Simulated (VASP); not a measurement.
The system is Cs.

```
Cs
1.0
     8.54600    0.00000    0.00000
    -4.27300    7.40106    0.00000
     0.00000    0.00000    5.23870
Cs
3
Direct
  0.00000 0.00000 0.00000
  0.33333 0.66667 0.50000
  0.66667 0.33333 0.50000
```

This isn't the form of Cs at room conditions, which is bcc.

* Program: VASP 6.6.1
* Task: relaxation of cell and atoms
* Functional: BLYP
* Potentials or basis: VASP PAW PBE potentials, release 64 (Cs_sv)
* Cutoff: 600 eV
* k mesh: 5 × 5 × 6
* Occupations: fermi-dirac, width 0.1 eV
* Spin: no spin polarisation

At the start: pressure 0.3 GPa; volume 110.45 Å³/atom.

Question: How do energy, volume and symmetry change on relaxing?

Answer: Over 4 steps the energy falls by 12.3 meV/atom and the volume is 125.77 Å³/atom (+13.9 %); space group P6/mmm (No. 191, to 0.1 Å) before and after.

The path:
| step | energy change (eV) | largest force (eV/Å) | pressure (GPa) | volume (Å³) |
| --- | --- | --- | --- | --- |
| 1 | 0.0000 | 0.0000 | 0.27 | 331.34 |
| 2 | -0.0135 | 0.0000 | 0.20 | 340.28 |
| 3 | -0.0353 | 0.0000 | 0.04 | 368.04 |
| 4 | -0.0370 | 0.0000 | 0.01 | 377.32 |

Final structure:
```yaml
crystal:
  lattice:
    - [8.96384, 0.00000, 0.00000]
    - [-4.48192, 7.76291, 0.00000]
    - [0.00000, 0.00000, 5.42240]
  atoms:
    - { symbol: Cs, position: [0.00000, 0.00000, 0.00000] }
    - { symbol: Cs, position: [0.33333, 0.66667, 0.50000] }
    - { symbol: Cs, position: [0.66667, 0.33333, 0.50000] }
```

Caveat: the PAW data sets were made with another functional, which shifts forces and pressure a little.

Time and hardware: the BLYP cell relaxation behind this (3 atoms in its input) needed 4.7 min (wall time) on one MPI rank of Intel Xeon 6975P-C (Granite Rapids). The command was `mpirun -np 1 vasp_std > vasp.out`. The host was shared, so the time is rough.
